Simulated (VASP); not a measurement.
# Al3BN2 (P4_2/mnm) in VASP: single point with PBE

Aim: the single point of Al3BN2 with PBE.

Everything below comes from runs of VASP 6.6.1. Logs are shortened: lines on timing, memory, paths and dates and some standing lists are left out, and cuts for length are marked.

## Step 1: The cell of the first run

It takes space group P4_2/mnm (No. 136, tetragonal). The conventional cell has a = 4.405 Å, b = 4.405 Å, c = 8.156 Å, α = 90.00°, β = 90.00°, γ = 90.00°. Within 2.4 Å of Al (site symmetry mmm) lie 2 N at 1.78 Å. Within 3.4 Å of Al (site symmetry -4) lie 4 N at 2.58 Å and 8 Al at 3.00 to 3.11 Å and 4 B at 3.00 Å. B (site symmetry mmm) has 2 N at 1.34 Å within 1.8 Å. N (site symmetry m2m) has 1 B at 1.34 Å and 1 Al at 1.78 Å within 1.8 Å.

## Step 2: Single point, PBE

File INCAR:

```
PREC = Accurate ; ENCUT = 600
EDIFF = 1E-6 ; ISMEAR = 0
SIGMA = 0.15 ; LREAL = False
LASPH = True ; NELM = 120
ALGO = Normal ; ISIF = 2
LWAVE = False ; LCHARG = False
GGA = PE ; NBANDS = 34
GGA_COMPAT = False
```

File KPOINTS:

```
regular mesh
0
Gamma
  3 3 2
```

File POSCAR:

```
Al3BN2
1.0
    4.4048373107      0.0000000000      0.0000000000
    0.0000000000      4.4048373107      0.0000000000
    0.0000000000      0.0000000000      8.1562659071
Al B N
6 2 4
Direct
    0.5000000000      0.5000000000      0.0000000000
    0.0000000000      0.0000000000      0.5000000000
    0.0000000000      0.5000000000      0.7500000000
    0.5000000000      0.0000000000      0.7500000000
    0.5000000000      0.0000000000      0.2500000000
    0.0000000000      0.5000000000      0.2500000000
    0.0000000000      0.0000000000      0.0000000000
    0.5000000000      0.5000000000      0.5000000000
    0.7854545446      0.7854545446      0.0000000000
    0.2145454554      0.2145454554      0.0000000000
    0.7145454554      0.2854545446      0.5000000000
    0.2854545446      0.7145454554      0.5000000000
```

Potentials or basis: VASP PAW PBE potentials, release 64 (Al, B, N).

The run is started by

```
$ cat potpaw_PBE.64/Al/POTCAR potpaw_PBE.64/B/POTCAR potpaw_PBE.64/N/POTCAR > POTCAR
$ mpirun -np 1 vasp_std > vasp.out
```

OUTCAR:

```text
PREC = Accurate
   ENCUT = 600
   EDIFF = 1E-6
   ISMEAR = 0
   LREAL = False
   LASPH = True
   NELM = 120
   ISIF = 2
   GGA = PE

 ion  position               nearest neighbor table
   1  0.500  0.500  0.000-   9 1.78  10 1.78   5 3.00   6 3.00   3 3.00   4 3.00   4 3.00   5 3.00
                             3 3.00   6 3.00
   2  0.000  0.000  0.500-  11 1.78  12 1.78   5 3.00   6 3.00   3 3.00   4 3.00   3 3.00   6 3.00
                             4 3.00   5 3.00
   3  0.000  0.500  0.750-   1 3.00   2 3.00   2 3.00   1 3.00   4 3.11   4 3.11   4 3.11   4 3.11

   4  0.500  0.000  0.750-   1 3.00   2 3.00   1 3.00   2 3.00   3 3.11   3 3.11   3 3.11   3 3.11

   5  0.500  0.000  0.250-   1 3.00   2 3.00   1 3.00   2 3.00   6 3.11   6 3.11   6 3.11   6 3.11

   6  0.000  0.500  0.250-   1 3.00   2 3.00   2 3.00   1 3.00   5 3.11   5 3.11   5 3.11   5 3.11

   7  0.000  0.000  0.000-   9 1.34  10 1.34
   8  0.500  0.500  0.500-  11 1.34  12 1.34
   9  0.785  0.785  0.000-   7 1.34   1 1.78
  10  0.215  0.215  0.000-   7 1.34   1 1.78
  11  0.715  0.285  0.500-   8 1.34   2 1.78
  12  0.285  0.715  0.500-   8 1.34   2 1.78

  LATTYP: Found a simple tetragonal cell.
 ALAT       =     4.4048373107
 C/A-ratio  =     1.8516611016

  Lattice vectors:

 A1 = (   4.4048373107,   0.0000000000,   0.0000000000)
 A2 = (   0.0000000000,   4.4048373107,   0.0000000000)
 A3 = (   0.0000000000,   0.0000000000,   8.1562659071)

Analysis of symmetry for initial positions (statically):
=====================================================================
 Subroutine PRICEL returns:
 Original cell was already a primitive cell.

 Routine SETGRP: Setting up the symmetry group for a
 simple tetragonal supercell.

 Subroutine GETGRP returns: Found 16 space group operations
 (whereof  8 operations were pure point group operations)
 out of a pool of 16 trial point group operations.

The static configuration has the point symmetry D_2h.
 The point group associated with its full space group is D_4h.

Analysis of symmetry for dynamics (positions and initial velocities):
=====================================================================
 Subroutine PRICEL returns:
 Original cell was already a primitive cell.

 Routine SETGRP: Setting up the symmetry group for a
 simple tetragonal supercell.

 Subroutine GETGRP returns: Found 16 space group operations
 (whereof  8 operations were pure point group operations)
 out of a pool of 16 trial point group operations.

The dynamic configuration has the point symmetry D_2h.
 The point group associated with its full space group is D_4h.

 Subroutine INISYM returns: Found 16 space group operations
 (whereof  8 operations are pure point group operations),
 and found     1 'primitive' translations

----------------------------------------------------------------------------------------

                                     Primitive cell

  volume of cell :     158.2527

  direct lattice vectors                    reciprocal lattice vectors
     4.404837311  0.000000000  0.000000000     0.227023141  0.000000000  0.000000000
     0.000000000  4.404837311  0.000000000     0.000000000  0.227023141  0.000000000
     0.000000000  0.000000000  8.156265907     0.000000000  0.000000000  0.122605125

  length of vectors
     4.404837311  4.404837311  8.156265907     0.227023141  0.227023141  0.122605125

  position of ions in fractional coordinates (direct lattice)
     0.500000000  0.500000000  0.000000000
     0.000000000  0.000000000  0.500000000
     0.000000000  0.500000000  0.750000000
     0.500000000  0.000000000  0.750000000
     0.500000000  0.000000000  0.250000000
     0.000000000  0.500000000  0.250000000
     0.000000000  0.000000000  0.000000000
     0.500000000  0.500000000  0.500000000
     0.785454545  0.785454545  0.000000000
     0.214545455  0.214545455  0.000000000
     0.714545455  0.285454545  0.500000000
     0.285454545  0.714545455  0.500000000

  ion indices of the primitive-cell ions
   primitive index   ion index
                 1           1
                 2           2
                 3           3
                 4           4
                 5           5
                 6           6
                 7           7
                 8           8
                 9           9
                10          10
                11          11
                12          12

----------------------------------------------------------------------------------------

 KPOINTS: regular mesh

Automatic generation of k-mesh.
 Grid dimensions read from file:
 generate k-points for:    3    3    2

 Generating k-lattice:

  Cartesian coordinates                     Fractional coordinates (reciprocal lattice)
     0.075674380  0.000000000  0.000000000     0.333333333  0.000000000  0.000000000
     0.000000000  0.075674380  0.000000000     0.000000000  0.333333333  0.000000000
     0.000000000  0.000000000  0.061302562     0.000000000  0.000000000  0.500000000

  Length of vectors
     0.075674380  0.075674380  0.061302562

  Shift w.r.t. Gamma in fractional coordinates (k-lattice)
     0.000000000  0.000000000  0.000000000

 Subroutine IBZKPT returns following result:
 ===========================================

 Found      6 irreducible k-points:

 Following reciprocal coordinates:
            Coordinates               Weight
  0.000000  0.000000  0.000000      1.000000
  0.333333  0.000000  0.000000      4.000000
  0.333333  0.333333  0.000000      4.000000
  0.000000  0.000000  0.500000      1.000000
  0.333333  0.000000  0.500000      4.000000
  0.333333  0.333333  0.500000      4.000000
   k-points           NKPTS =      6   k-points in BZ     NKDIM =      6   number of bands    NBANDS=     34
   number of dos      NEDOS =    301   number of ions     NIONS =     12
   total plane-waves  NPLWV =  90720
   dimension x,y,z NGX =    36 NGY =   36 NGZ =   70
   dimension x,y,z NGXF=    72 NGYF=   72 NGZF=  140
   ions per type =               6   2   4
   NGX,Y,Z   is equivalent  to a cutoff of  13.59, 13.59, 14.27 a.u.
   NGXF,Y,Z  is equivalent  to a cutoff of  27.17, 27.17, 28.54 a.u.
 SYSTEM =  unknown system
   PREC   = accura    normal or accurate (medium, high low for compatibility)
   ISTART =      0    job   : 0-new  1-cont  2-samecut
   ICHARG =      2    charge: 1-file 2-atom 10-const
   ISPIN  =      1    spin polarized calculation?
   LNONCOLLINEAR =      F non collinear calculations
   LSORBIT =      F    spin-orbit coupling
   LASPH  =      T    aspherical Exc in radial PAW
   ENCUT  =  600.0 eV  44.10 Ry    6.64 a.u.   8.80  8.80 16.29*2*pi/ulx,y,z
   NELM   =    120;   NELMIN=  2; NELMDL= -5     # of ELM steps
   EDIFF  = 0.1E-05   stopping-criterion for ELM
   LREAL  =      F    real-space projection
   EDIFFG = 0.1E-04   stopping-criterion for IOM
   NSW    =      0    number of steps for IOM
   IBRION =     -1    ionic relax: 0-MD 1-quasi-New 2-CG
   NFREE  =      0    steps in history (QN), initial steepest desc. (CG)
   ISIF   =      2    stress and relaxation
   ISYM   =      2    0-nonsym 1-usesym 2-fastsym
   POTIM  = 0.5000    time-step for ionic-motion
   TEBEG  =    0.0;   TEEND  =   0.0 temperature during run
   PSTRESS=    0.0 pullay stress
   NELECT =      44.0000    total number of electrons
   NUPDOWN=      -1.0000    fix difference up-down
   EMIN   =  10.00;   EMAX   =-10.00  energy-range for DOS
   EFERMI =   0.00;   METHOD = LEGACY
   ISMEAR =     0;   SIGMA  =   0.15  broadening in eV -4-tet -1-fermi 0-gaus
   EFERMI_NEDOS =   21; number of points for ismear=-14 and -15
   IALGO  =     38    algorithm
   IMIX   =      4    mixing-type and parameters
     AMIX     =   0.40;   BMIX     =  1.00
     AMIX_MAG =   1.60;   BMIX_MAG =  1.00
  volume/ion in A,a.u.               =      13.19        89.00
  Fermi-wavevector in a.u.,A,eV,Ry     =   1.068502  2.019176 15.533725  1.141697
  Thomas-Fermi vector in A             =   2.204152
   LORBIT       =      0    0 simple, 1 ext, 2 COOP (PROOUT), +10 PAW based schemes
   GGA     = PE    functional components
   LHFCALC =     F    Hartree Fock is set to
   AEXX    =    0.0000 exact exchange contribution
   IVDW    =     0    specifies the selected vdW correction
   LEPSILON=     F    determine dielectric tensor
   LRPA    =     F    only Hartree local field effects (RPA)
 non-spin polarized calculation
 Gauss-broadening in eV      SIGMA  =   0.15
  energy-cutoff  :      600.00
  volume of cell :      158.25
 maximum number of plane-waves:      5305
 NGX is ok and might be reduce to    36
   NGX = 17   NGY = 17   NGZ = 33

 number of electron      44.0000009 magnetization

 Free energy of the ion-electron system (eV)
  ---------------------------------------------------
  ext. energy  EPLUGINS =         0.00000000
  ---------------------------------------------------
  free energy    TOTEN  =       -66.99353308 eV

  energy without entropy =      -66.95246131  energy(sigma->0) =      -66.97299720

 E-fermi :   6.3785     XC(G=0): -10.1915

 val. band max:        6.2815787517   @ k =   0.3333   0.0000   0.5000
 cond. band min:       6.5281945946   @ k =   0.3333   0.3333   0.5000
 fundamental gap:      0.2466158428
 Fermi energy:         6.3784581681

 k-point     1 :       0.0000    0.0000    0.0000
  band No.  band energies     occupation
      1     -10.8886      2.00000
      2     -10.7142      2.00000
      3      -9.6729      2.00000
      4      -9.6729      2.00000
      5      -2.5163      2.00000
      6      -2.2311      2.00000
[... 26 lines left out ...]
     33      11.2274      0.00000
     34      12.1385      0.00000

 k-point     2 :       0.3333    0.0000    0.0000
  band No.  band energies     occupation
      1     -10.6130      2.00000
      2     -10.4881      2.00000
      3      -9.9285      2.00000
      4      -9.8914      2.00000
      5      -2.1744      2.00000
      6      -2.1446      2.00000
[... 26 lines left out ...]
     33      11.1576      0.00000
     34      11.6000      0.00000

 k-point     3 :       0.3333    0.3333    0.0000
  band No.  band energies     occupation
      1     -10.4208      2.00000
      2     -10.3374      2.00000
      3     -10.0164      2.00000
      4      -9.9879      2.00000
      5      -2.8144      2.00000
      6      -2.4093      2.00000
[... 26 lines left out ...]
     33      12.0130      0.00000
     34      12.4709      0.00000

 k-point     4 :       0.0000    0.0000    0.5000
  band No.  band energies     occupation
      1     -10.8037      2.00000
      2     -10.8037      2.00000
      3      -9.6728      2.00000
      4      -9.6728      2.00000
      5      -2.3496      2.00000
      6      -2.3496      2.00000
[... 26 lines left out ...]
     33      12.6197      0.00000
     34      12.6198      0.00000

 k-point     5 :       0.3333    0.0000    0.5000
  band No.  band energies     occupation
      1     -10.5511      2.00000
      2     -10.5511      2.00000
      3      -9.9108      2.00000
      4      -9.9108      2.00000
      5      -2.2521      2.00000
      6      -2.2521      2.00000
[... 26 lines left out ...]
     33      11.4369      0.00000
     34      11.4369      0.00000

 k-point     6 :       0.3333    0.3333    0.5000
  band No.  band energies     occupation
      1     -10.3896      2.00000
      2     -10.3680      2.00000
      3     -10.0179      2.00000
      4      -9.9878      2.00000
      5      -2.8489      2.00000
      6      -2.4575      2.00000
[... 26 lines left out ...]
     33      11.4555      0.00000
     34      12.3649      0.00000

------------------------ aborting loop because EDIFF is reached ----------------------------------------

  FORCE on cell =-STRESS in cart. coord.  units (eV):
  Direction    XX          YY          ZZ          XY          YZ          ZX
  --------------------------------------------------------------------------------------
  -------------------------------------------------------------------------------------
  Total       -0.5152597     -0.5152597      0.3127939     -0.0000000      0.0000000      0.0000000
  in kB       -5.2165776     -5.2165776      3.1667788     -0.0000000      0.0000000      0.0000000
  external PRESSURE =      -2.4221255 kB  Pullay stress =       0.0000000 kB

 VOLUME and BASIS-vectors are now :
 -----------------------------------------------------------------------------
  energy-cutoff  :      600.00
  volume of cell :      158.25
      direct lattice vectors                 reciprocal lattice vectors
     4.404837311  0.000000000  0.000000000     0.227023141  0.000000000  0.000000000
     0.000000000  4.404837311  0.000000000     0.000000000  0.227023141  0.000000000
     0.000000000  0.000000000  8.156265907     0.000000000  0.000000000  0.122605125

 POSITION                                       TOTAL-FORCE (eV/Angst)
 -----------------------------------------------------------------------------------
      2.20242      2.20242      0.00000         0.000000      0.000000      0.000000
      0.00000      0.00000      4.07813         0.000000      0.000000      0.000000
      0.00000      2.20242      6.11720        -0.000000      0.000000     -0.000000
      2.20242      0.00000      6.11720        -0.000000      0.000000     -0.000000
      2.20242      0.00000      2.03907         0.000000      0.000000     -0.000000
      0.00000      2.20242      2.03907        -0.000000      0.000000      0.000000
      0.00000      0.00000      0.00000         0.000000      0.000000      0.000000
      2.20242      2.20242      4.07813         0.000000      0.000000      0.000000
      3.45980      3.45980      0.00000         0.022706      0.022706      0.000000
      0.94504      0.94504      0.00000        -0.022706     -0.022706      0.000000
      3.14746      1.25738      4.07813        -0.022706      0.022706      0.000000
      1.25738      3.14746      4.07813         0.022706     -0.022706      0.000000
 -----------------------------------------------------------------------------------
    total drift:                                0.000000      0.000000     -0.000000

  FREE ENERGIE OF THE ION-ELECTRON SYSTEM (eV)
  ---------------------------------------------------
  free  energy   TOTEN  =       -66.9935330836 eV

  energy  without entropy=      -66.9524613150  energy(sigma->0) =      -66.97299720
```

Run time: 20 s. Hardware: 1 thread of Intel Xeon 6975P-C (Granite Rapids), shared host; peak memory 0.3 GiB.

What came out:

```yaml
Free_energy: -66.9935 eV
Pressure: -0.2 GPa
Largest_force: 0.032 eV/Å
Band_gap_on_the_k_mesh: zero (bands 22 and 23 overlap by 0.69 eV)
```

Forces on the atoms (eV/Å):
```
Al   0.000  0.000  0.000
Al   0.000  0.000  0.000
Al   0.000  0.000  0.000
Al   0.000  0.000  0.000
Al   0.000  0.000  0.000
Al   0.000  0.000  0.000
B    0.000  0.000  0.000
B    0.000  0.000  0.000
N    0.023  0.023  0.000
N   -0.023 -0.023  0.000
N   -0.023  0.023  0.000
N    0.023 -0.023  0.000
```

Caveat: the k points lie up to 0.48 Å⁻¹ apart, too coarse for converged energies and pressures of a metal; semilocal functionals underestimate gaps, so a narrow gap can read as zero.
